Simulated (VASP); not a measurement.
# AlCu3 (Fm-3m) in VASP: notebook, part 2 of 3

VASP 6.6.1. Earlier steps stand in the parts before.

## 3. Single point, r2SCAN

This run uses another cell than the first one, of 10.89 Å³/atom.

POSCAR

```
AlCu3
1.0
    0.0000000000      2.7923559132      2.7923559132
    2.7923559132      0.0000000000      2.7923559132
    2.7923559132      2.7923559132      0.0000000000
Al Cu
1 3
Direct
    0.0000000000      0.0000000000      0.0000000000
    0.5000000000      0.5000000000      0.5000000000
    0.2500000000      0.2500000000      0.2500000000
    0.7500000000      0.7500000000      0.7500000000
```

INCAR.step1

```
  PREC = Accurate
  ENCUT = 520
  ISMEAR = 0
  SIGMA = 0.1
  LREAL = False
  LASPH = True
  NELM = 80
  NBANDS = 26
  GGA = PE
  ALGO = Normal
  EDIFF = 1E-4
  LWAVE = True
  LCHARG = False
```

INCAR.step2

```
  PREC = Accurate
  ENCUT = 520
  EDIFF = 1E-6
  ISMEAR = 0
  SIGMA = 0.1
  LREAL = False
  LASPH = True
  NELM = 80
  ALGO = Normal
  ISIF = 2
  LWAVE = False
  LCHARG = True
  METAGGA = R2SCAN
  LMIXTAU = True
  LELF = True
  LVHAR = True
  NBANDS = 26
  ISTART = 1
```

KPOINTS

```
regular mesh
0
Gamma
  12 12 12
```

Potentials or basis: VASP PAW PBE potentials, release 64 (Al, Cu).

Command:

```sh
$ cat potpaw_PBE.64/Al/POTCAR potpaw_PBE.64/Cu/POTCAR > POTCAR
$ cp INCAR.step1 INCAR
$ mpirun -np 1 vasp_std > vasp.out
$ cp INCAR.step2 INCAR
$ mpirun -np 1 vasp_std > vasp.out
```

OUTCAR:

```text
PREC = Accurate
   ENCUT = 520
   EDIFF = 1E-6
   ISMEAR = 0
   LREAL = False
   LASPH = True
   NELM = 80
   ISIF = 2
   METAGGA = R2SCAN
   ISTART = 1

 ion  position               nearest neighbor table
   1  0.000  0.000  0.000-   3 2.42   4 2.42   4 2.42   4 2.42   4 2.42   3 2.42   3 2.42   3 2.42
                             2 2.79   2 2.79   2 2.79   2 2.79   2 2.79   2 2.79
   2  0.500  0.500  0.500-   3 2.42   4 2.42   3 2.42   3 2.42   3 2.42   4 2.42   4 2.42   4 2.42
                             1 2.79   1 2.79   1 2.79   1 2.79   1 2.79   1 2.79
   3  0.250  0.250  0.250-   1 2.42   2 2.42   1 2.42   1 2.42   1 2.42   2 2.42   2 2.42   2 2.42
                             4 2.79   4 2.79   4 2.79   4 2.79   4 2.79   4 2.79
   4  0.750  0.750  0.750-   1 2.42   2 2.42   2 2.42   2 2.42   2 2.42   1 2.42   1 2.42   1 2.42
                             3 2.79   3 2.79   3 2.79   3 2.79   3 2.79   3 2.79

  LATTYP: Found a face centered cubic cell.
 ALAT       =     5.5847118264

  Lattice vectors:

 A1 = (   0.0000000000,   2.7923559132,   2.7923559132)
 A2 = (   2.7923559132,   0.0000000000,   2.7923559132)
 A3 = (   2.7923559132,   2.7923559132,   0.0000000000)

Analysis of symmetry for initial positions (statically):
[... 174 lines left out ...]
  free energy    TOTEN  =       -39.67664380 eV

  energy without entropy =      -39.67154589  energy(sigma->0) =      -39.67409484

 E-fermi :   9.8527     XC(G=0): -13.9662

 val. band max:        9.8258965584   @ k =  -0.4167   0.1667   0.0000
 cond. band min:       9.8675725207   @ k =  -0.1667   0.1667   0.0000
 fundamental gap:      0.0416759623
 Fermi energy:         9.8527214903

 k-point     1 :       0.0000    0.0000    0.0000
  band No.  band energies     occupation
      1      -2.0738      2.00000
      2       4.3486      2.00000
      3       4.3486      2.00000
      4       4.5093      2.00000
      5       4.5093      2.00000
      6       4.5093      2.00000
[... 685 lines left out ...]
     25      19.9278      0.00000
     26      21.8123      0.00000

 [... further k-points ...]
[... 5 lines left out ...]
  --------------------------------------------------------------------------------------
  -------------------------------------------------------------------------------------
  Total        5.4644763      5.4644763      5.4644763      0.0000000      0.0000000     -0.0000000
  in kB      201.0558965    201.0558965    201.0558965      0.0000000      0.0000000     -0.0000000
  external PRESSURE =     201.0558965 kB  Pullay stress =       0.0000000 kB

 VOLUME and BASIS-vectors are now :
 -----------------------------------------------------------------------------
  energy-cutoff  :      520.00
  volume of cell :       43.55
      direct lattice vectors                 reciprocal lattice vectors
     0.000000000  2.792355913  2.792355913    -0.179060269  0.179060269  0.179060269
     2.792355913  0.000000000  2.792355913     0.179060269 -0.179060269  0.179060269
     2.792355913  2.792355913  0.000000000     0.179060269  0.179060269 -0.179060269

 POSITION                                       TOTAL-FORCE (eV/Angst)
 -----------------------------------------------------------------------------------
      0.00000      0.00000      0.00000         0.000000      0.000000      0.000000
      2.79236      2.79236      2.79236         0.000000      0.000000      0.000000
      1.39618      1.39618      1.39618        -0.000000      0.000000     -0.000000
      4.18853      4.18853      4.18853        -0.000000     -0.000000     -0.000000
 -----------------------------------------------------------------------------------
    total drift:                                0.000000     -0.000000      0.000000

  FREE ENERGIE OF THE ION-ELECTRON SYSTEM (eV)
  ---------------------------------------------------
  free  energy   TOTEN  =       -39.6766437955 eV

  energy  without entropy=      -39.6715458899  energy(sigma->0) =      -39.67409484
```

OUTCAR.step1:

```text
PREC = Accurate
   ENCUT = 520
   ISMEAR = 0
   LREAL = False
   LASPH = True
[... 928 lines left out ...]
      0.00000      0.00000      0.00000         0.000000      0.000000      0.000000
      2.79236      2.79236      2.79236         0.000000      0.000000      0.000000
      1.39618      1.39618      1.39618        -0.000000     -0.000000     -0.000000
      4.18853      4.18853      4.18853         0.000000      0.000000      0.000000
 -----------------------------------------------------------------------------------
    total drift:                                0.000000     -0.000000      0.000000

  FREE ENERGIE OF THE ION-ELECTRON SYSTEM (eV)
  ---------------------------------------------------
  free  energy   TOTEN  =       -15.1107541658 eV

  energy  without entropy=      -15.1056417383  energy(sigma->0) =      -15.10819795
```

It took 3.6 min on 1 thread of AMD EPYC 9R45 (Zen 5), shared host; peak memory 0.18 GiB.

What came out:

| Item | Value |
| --- | --- |
| Free energy | -39.6766 eV |
| Pressure | 20.1 GPa |
| Band gap on the k mesh | zero (bands 18 and 19 overlap by 6.35 eV) |

Levels at points of the mesh, in eV from the Fermi level:
```csv
k point,band 15,band 16,band 17,band 18,band 19,band 20,band 21,band 22
"(0.00, 0.00, 0.00)",-2.81,-2.81,4.04,4.04,4.04,4.72,4.72,4.72
"(0.50, 0.00, 0.00)",-2.74,-2.74,-2.40,2.86,2.86,3.33,3.33,4.61
"(0.50, 0.50, 0.00)",-2.64,-2.60,-2.60,-2.57,-2.31,2.45,3.06,12.10
```

Caveat: the cell stands under pressure; the PAW data sets were made with another functional, which shifts forces and pressure a little.

## 4. Single point, r2SCAN

This run uses another cell than the first one, of 11.40 Å³/atom.

POSCAR

```
AlCu3
1.0
    0.0000000000      2.8355306108      2.8355306108
    2.8355306108      0.0000000000      2.8355306108
    2.8355306108      2.8355306108      0.0000000000
Al Cu
1 3
Direct
    0.0000000000      0.0000000000      0.0000000000
    0.5000000000      0.5000000000      0.5000000000
    0.2500000000      0.2500000000      0.2500000000
    0.7500000000      0.7500000000      0.7500000000
```

INCAR.step1

```
SYSTEM = AlCu3
  PREC = Accurate
  ENCUT = 520
  ISMEAR = 0
  SIGMA = 0.1
  LREAL = .False.
  LASPH = .True.
  NELM = 60
  NBANDS = 26
  GGA = PE
  ALGO = Normal
  EDIFF = 1E-4
  LWAVE = .True.
  LCHARG = .False.
```

INCAR.step2

```
SYSTEM = AlCu3
  PREC = Accurate
  ENCUT = 520
  EDIFF = 1E-6
  ISMEAR = 0
  SIGMA = 0.1
  LREAL = .False.
  LASPH = .True.
  NELM = 60
  ALGO = Normal
  ISIF = 2
  LWAVE = .False.
  LCHARG = .False.
  METAGGA = R2SCAN
  LMIXTAU = .True.
  NBANDS = 26
  ISTART = 1
```

KPOINTS

```
Automatic mesh
0
Gamma
  12 12 12
  0 0 0
```

Command:

```sh
$ cat potpaw_PBE.64/Al/POTCAR potpaw_PBE.64/Cu/POTCAR > POTCAR
$ cp INCAR.step1 INCAR
$ mpirun -np 1 vasp_std > vasp.out
$ cp INCAR.step2 INCAR
$ mpirun -np 1 vasp_std > vasp.out
```

Wall time 3.5 min (1 thread of AMD EPYC 9R45 (Zen 5), shared host); peak memory 0.18 GiB.

It converged, with:

```
Free energy            : -39.8704 eV
Pressure               : 10.2 GPa
Band gap on the k mesh : zero (bands 18 and 19 overlap by 6.23 eV)
```

Levels at points of the mesh, in eV from the Fermi level:
```csv
k point,band 16,band 17,band 18,band 19,band 20,band 21
"(0.00, 0.00, 0.00)",-2.70,3.98,3.98,3.98,4.54,4.54
"(0.50, 0.00, 0.00)",-2.64,-2.32,2.84,2.84,3.20,3.20
"(0.50, 0.50, 0.00)",-2.48,-2.44,-2.44,-2.25,2.32,2.84
```

Caveat: the cell stands under pressure; the PAW data sets were made with another functional, which shifts forces and pressure a little.

[end of part 2 of 3]

The gap in the log of VASP goes by the Fermi energy; the results here count the filled bands.